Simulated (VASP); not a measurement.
B16P15 (a cell with a defect): single point with PBE

System: B16P15 (a cell with a defect).

```
CELL_PARAMETERS angstrom
-4.54810 4.54810 -4.54810
4.54810 4.54810 4.54810
4.54810 -4.54810 -4.54810
ATOMIC_POSITIONS crystal
B 0.99822 0.99577 0.99486
B 0.01189 0.25381 0.75954
B 0.01028 0.50978 0.51150
B 0.99555 0.74258 0.24603
B 0.24805 0.00894 0.74651
B 0.23680 0.21410 0.46482
B 0.24777 0.49934 0.26287
B 0.24738 0.75040 0.00164
B 0.50453 0.99433 0.50176
B 0.50229 0.24966 0.24177
B 0.49265 0.50076 0.03010
B 0.49999 0.79495 0.75674
B 0.70984 0.96094 0.20892
B 0.75289 0.25586 0.99719
B 0.78954 0.49636 0.74430
B 0.75033 0.74684 0.50097
P 0.99844 0.99772 0.74767
P 0.12157 0.33811 0.59590
P 0.99808 0.49832 0.25330
P 0.99390 0.74819 0.99909
P 0.25345 0.99219 0.49721
P 0.25394 0.24935 0.24386
P 0.24773 0.50793 0.01627
P 0.25031 0.76536 0.75934
P 0.50210 0.00009 0.25019
P 0.50079 0.24797 0.98792
P 0.50195 0.74089 0.50042
P 0.75915 0.00943 0.00316
P 0.75304 0.24499 0.74422
P 0.74673 0.49449 0.49183
P 0.75267 0.74977 0.25138
```

```json
{
  "Program": "VASP 6.6.1",
  "Task": "single point",
  "Functional": "PBE",
  "Potentials or basis": "VASP PAW PBE potentials, release 64 (B, P)",
  "Cutoff": "420 eV",
  "k mesh": "1 × 1 × 1",
  "Occupations": "fermi-dirac, width 0.01 eV",
  "Spin": "no spin polarisation",
  "Dipole correction": "no",
  "Charge": "3",
  "Further INCAR settings": "LREAL = Auto; ALGO = Normal; EDIFF = 1e-06; NBANDS = 82; NELECT = 120.0"
}
```

| Item | Value |
| --- | --- |
| Largest force | 1.451 eV/Å |

Forces on the atoms (eV/Å):
```
B    0.057  0.027 -0.045
B    0.009 -0.031  0.106
B   -0.308 -0.155 -0.390
B    0.011  0.073 -0.036
B   -0.021 -0.030 -0.059
B    0.063 -0.083  0.062
B   -0.077  0.030  0.006
B    0.019  0.024  0.008
B    0.001 -0.008 -0.020
B    0.037  0.070  0.017
B    0.296  0.014 -0.313
B    0.004  0.037  0.016
B    0.045  0.039 -0.081
B    0.051  0.051 -0.022
B   -0.021 -0.025 -0.015
B    0.034 -0.034 -0.128
P    0.057  0.029 -0.065
P   -0.207 -0.588  1.310
P    0.032  0.100 -0.017
P    0.013  0.001  0.019
P    0.047  0.083 -0.031
P    0.024  0.015 -0.096
P   -0.128  0.071  0.038
P    0.038  0.065  0.000
P   -0.034  0.052 -0.021
P   -0.030  0.064  0.057
P   -0.071  0.008  0.004
P    0.031  0.006  0.001
P    0.006 -0.041 -0.025
P   -0.077  0.079 -0.124
P    0.097  0.058 -0.157
```

Levels at points of the mesh, in eV from the Fermi level:
```tsv
k point	band 57	band 58	band 59	band 60	band 61	band 62	band 63	band 64
(0.00, 0.00, 0.00)	-1.20	-0.49	-0.37	-0.25	0.25	1.14	1.64	1.76
```

It took 99 s on 1 thread of Intel Xeon 8259CL, on a shared host, peak memory 0.36 GiB.

Caveat: the k points lie up to 0.98 Å⁻¹ apart; the cell carries a net charge on a neutralising background, which shifts energy and pressure; the cell is charged against a uniform background, so pressure and absolute levels hang on convention.
